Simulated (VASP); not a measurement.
The system is ZnS.

```
CELL_PARAMETERS angstrom
3.94637 0.00000 0.00000
-1.97319 3.41766 0.00000
0.00000 0.00000 5.88005
ATOMIC_POSITIONS crystal
Zn 0.33333 0.66667 0.25000
Zn 0.66667 0.33333 0.75000
S 0.66667 0.33333 0.25000
S 0.33333 0.66667 0.75000
```

Base run:

* Program: VASP 6.6.1
* Functional: LDA
* Potentials or basis: VASP PAW LDA potentials, release 64 (Zn, S)
* Cutoff: 520 eV
* k mesh: 12 × 12 × 4
* Occupations: gaussian, width 0.01 eV
* Spin: no spin polarisation

Its results: band gap on the k mesh 1.21 eV; pressure -3.8 GPa.

The run is repeated on the same cell with these changes: functional from LDA to r2SCAN; potentials or basis from VASP PAW LDA potentials, release 64 (Zn, S) to VASP PAW PBE potentials, release 64 (Zn, S). What comes out?

Band gap on the k mesh 1.95 eV; pressure 0.0 GPa.

Caveats: the cell stands under tension (at least some runs); the PAW data sets were made with another functional, which shifts forces and pressure a little (at least some runs).

A k mesh can miss the band edges.

Wall times with 4 atoms in the input: LDA single point, 41 s; r2SCAN single point, 4.2 min. They ran on one MPI rank of Intel Xeon 6975P-C (Granite Rapids). Launch command: `mpirun -np 1 vasp_std > vasp.out`. The times give a sense of scale, and aren't a controlled comparison. The hosts were shared, so the times are rough.
